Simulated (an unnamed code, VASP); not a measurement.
One calculation of Tl, two programs

```
CELL_PARAMETERS angstrom
-1.91189 1.91189 1.91189
1.91189 -1.91189 1.91189
1.91189 1.91189 -1.91189
ATOMIC_POSITIONS crystal
Tl 0.00000 0.00000 0.00000
```

Change from the starting cell: strain -0.015 along x and y, -0.015 along z, atoms carried along.

Alike in both runs: task single point; functional PBEsol; k mesh 18 × 18 × 18; occupations gaussian, width 0.15 eV; no spin polarisation.

|  | VASP | unnamed code |
| --- | --- | --- |
| version | VASP 6.6.1 | unnamed code |
| potentials or method | VASP PAW PBE potentials, release 64 (Tl_d) | scalar-relativistic, plane waves, PAW |
| plane-wave cutoff (eV) | 520 | 420 |
| valence electrons in the cell | 13 | 13 |

|  | VASP | unnamed code | unnamed code less VASP |
| --- | --- | --- | --- |
| gap on the k mesh at the Fermi level (eV) | none | none | - |
| pressure (GPa) | 0.8 | 0.8 | +0.06 |

VASP's potentials were made for PBE, not for PBEsol. A gap of «none» marks a metal or a gap that the smearing closes. With one functional, cell and mesh, what is left measures potentials, basis and numerics.

Spin-orbit coupling is off throughout.

Time and hardware:

- unnamed code: 3.3 s of wall time on 1 thread of an Arm Neoverse V1, started by `dft run input.yaml --threads 1 --pin off --max-ram 2560MiB --backend cpu --events-out ev --progress --plain --runs-dir out`.

Each run was timed once on a shared host, so it is rough. A run may also have computed things that aren't shown. The unnamed code was a development build. These times show the scale of the cost.
